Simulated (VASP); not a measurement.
Write the native input for VASP 6.6.1 that does the following.

| Item | Value |
| --- | --- |
| Task | relaxation of cell and atoms |
| Functional | PBE |
| Potentials or basis | VASP PAW PBE potentials, release 64 (In_d, Ga_d, P) |
| Cutoff | 600 eV |
| k mesh | 4 × 4 × 4 |
| Occupations | gaussian, width 0.1 eV |
| Spin | no spin polarisation |
| Dipole correction | no |
| Further INCAR settings | ALGO = Normal; EDIFF = 1e-07; IBRION = 2; EDIFFG = -0.04; NSW = 90; ISIF = 3 |

The structure of InGa3P4 lies in POSCAR:

```
InGa3P4
1.0
   -2.7216852300      2.7216852300      5.4433704600
    2.7216852300     -2.7216852300      5.4433704600
    2.7216852300      2.7216852300     -5.4433704600
In Ga P
1 3 4
Direct
    0.0000000000      0.0000000000      0.0000000000
    0.7500000000      0.2500000000      0.5000000000
    0.2500000000      0.7500000000      0.5000000000
    0.5000000000      0.5000000000      0.0000000000
    0.5000000000      0.0000000000      0.5000000000
    0.0000000000      0.5000000000      0.5000000000
    0.2500000000      0.2500000000      0.0000000000
    0.7500000000      0.7500000000      0.0000000000
```

These files were run (other wordings do the same):

INCAR

```
PREC     = Accurate       # precision mode
ENCUT    = 600            # plane-wave cutoff, eV
EDIFF    = 1E-7           # SCF threshold, eV
ISMEAR   = 0              # smearing method
SIGMA    = 0.1            # smearing width, eV
LREAL    = False          # projectors in reciprocal space
LASPH    = True           # aspherical terms in the spheres
NELM     = 100            # most SCF steps
ALGO     = Normal         # electronic algorithm
ISIF     = 3              # what is computed and relaxed
LWAVE    = False          # write WAVECAR
LCHARG   = False          # write CHGCAR
GGA      = PE             # functional
IBRION   = 2              # ionic algorithm
NSW      = 90             # ionic steps
EDIFFG   = -0.04          # ionic threshold
```

KPOINTS

```
regular mesh
0
Gamma
  4 4 4
```

Potentials or basis: VASP PAW PBE potentials, release 64 (In_d, Ga_d, P).

Launch:

```bash
$ cat potpaw_PBE.64/In_d/POTCAR potpaw_PBE.64/Ga_d/POTCAR potpaw_PBE.64/P/POTCAR > POTCAR
$ mpirun -np 1 vasp_std > vasp.out
```

Results of the run:

```
Relaxed volume                        : 18.34 Å³/atom
Relaxed cell                          : a = 6.512 Å, b = 6.512 Å, c = 6.512 Å, α = 132.62°, β = 132.62°, γ = 69.25°
Space group after relaxing (to 0.1 Å) : I4/mmm (No. 139)
Energy gained by relaxing             : 53.0 meV/atom
Ionic steps                           : 10
Pressure after relaxing               : -0.1 GPa
Largest force after relaxing          : 0.038 eV/Å
Band gap on the k mesh                : zero (bands 36 and 37 overlap by 1.84 eV)
```

Caveat: spin-orbit coupling is left out, which moves the levels of the heavy elements.

It took 11 min on 1 thread of AMD EPYC 9R45 96-Core Processor (Zen 5) (shared host), peak memory 0.45 GiB.
